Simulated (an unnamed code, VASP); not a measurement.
**GaP: VASP beside the unnamed code**

```
CELL_PARAMETERS angstrom
0.00000 2.76286 2.76286
2.75254 0.01032 2.75254
2.75254 2.75254 0.01032
ATOMIC_POSITIONS crystal
Ga 0.00000 0.00000 0.00000
P 0.75000 0.75000 0.75000
```

Change from the starting cell: strain +0.0075 x Voigt [0, 0, 0, 1, 0, 0], atoms carried along.

Alike in both runs: task single point; functional PBE; k mesh 8 × 8 × 8; occupations gaussian, width 0.05 eV; no spin polarisation.

```csv
,VASP,unnamed code
version,VASP 6.6.1,unnamed code
potentials or method,"VASP PAW PBE potentials, release 64 (Ga_d, P), cutoff 500 eV","scalar-relativistic, plane waves, PAW"
valence electrons in the cell,18,18
```

```tsv
	VASP	unnamed code	unnamed code less VASP
gap on the k mesh at the Fermi level (eV)	1.54	1.54	+0.002
least direct gap on the mesh (eV)	1.57	1.57	+0.003
pressure (GPa)	0.0	0.0	+0.07
traceless stress, the component that is largest in VASP (GPa)	-0.62	-0.62	-0.004
rms of the force components (eV/Å)	0.029	0.029	+0.0004
```

Atom by atom the forces differ by 0.000 eV/Å (rms over components). The functional is the same, so the differences come from potentials, cutoffs and numerics.

Run times:

|  | VASP | unnamed code |
| --- | --- | --- |
| wall time | not given | 7.6 s |
| run on | 1 core | 1 thread |
| processor | Intel Xeon 8259CL | Intel Xeon Platinum 8259CL (Skylake/Cascade Lake) |
| launch command | `mpirun -np 1 vasp_std > vasp.out` | `dft run input.yaml --threads 1 --pin off --max-ram 2560MiB --backend cpu --events-out ev --progress --plain --runs-dir out` |

Each run was timed once on a shared host, so it is rough. A time includes anything else that the run computed. The unnamed code was a development build.
